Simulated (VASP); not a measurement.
Write the native input for VASP 6.6.1 that does the following.

* Task: single point
* Functional: revPBE
* Potentials or basis: VASP PAW PBE potentials, release 64 (Mn_pv)
* Cutoff: 520 eV
* k mesh: 16 × 16 × 9
* Occupations: fermi-dirac, width 0.1 eV
* Spin: no spin polarisation
* Dipole correction: no
* Further INCAR settings: ALGO = Normal; EDIFF = 1e-06; NBANDS = 20

The structure of Mn lies in POSCAR:

```
Mn
1.0
   -1.3410826227      1.6315308462      1.1962202983
    1.6315308462     -1.3410826227      1.1962202983
    2.7337881028      2.7337881028     -0.6642638450
Mn
2
Direct
    0.0416895037      0.9583104963      0.0000000000
    0.7083104963      0.2916895037      0.5000000000
```

This isn't the form of Mn at room conditions, which is a 58-atom cubic cell.

The input as run:

INCAR

```
SYSTEM = Mn
ALGO     = Normal         ! electronic algorithm
EDIFF    = 1E-6           ! SCF threshold, eV
ENCUT    = 520            ! plane-wave cutoff, eV
GGA      = RE             ! functional
ISIF     = 2              ! what is computed and relaxed
ISMEAR   = -1             ! smearing method
LASPH    = .True.         ! aspherical terms in the spheres
LCHARG   = .True.         ! write CHGCAR
LELF     = .True.         ! ELF
LREAL    = .False.        ! projectors in reciprocal space
LVHAR    = .True.       
LWAVE    = .False.        ! write WAVECAR
NBANDS   = 20             ! bands
NELM     = 100            ! most SCF steps
PREC     = Accurate       ! precision mode
SIGMA    = 0.1            ! smearing width, eV
```

KPOINTS

```
k-points
0
Gamma
  16 16 9
  0 0 0
```

Potentials or basis: VASP PAW PBE potentials, release 64 (Mn_pv).

The run is started by

```console
$ cat potpaw_PBE.64/Mn_pv/POTCAR > POTCAR
$ mpirun -np 1 vasp_std > vasp.out
```

It gave:

* Pressure: 26.8 GPa
* Band gap on the k mesh: zero (bands 13 and 14 overlap by 2.16 eV)

Caveat: the cell stands under pressure; the PAW data sets were made with another functional, which shifts forces and pressure a little; the run has no spin polarisation.

Wall time 4.6 min on 1 thread of Intel Xeon 8259CL, on a shared host, peak memory 0.29 GiB.
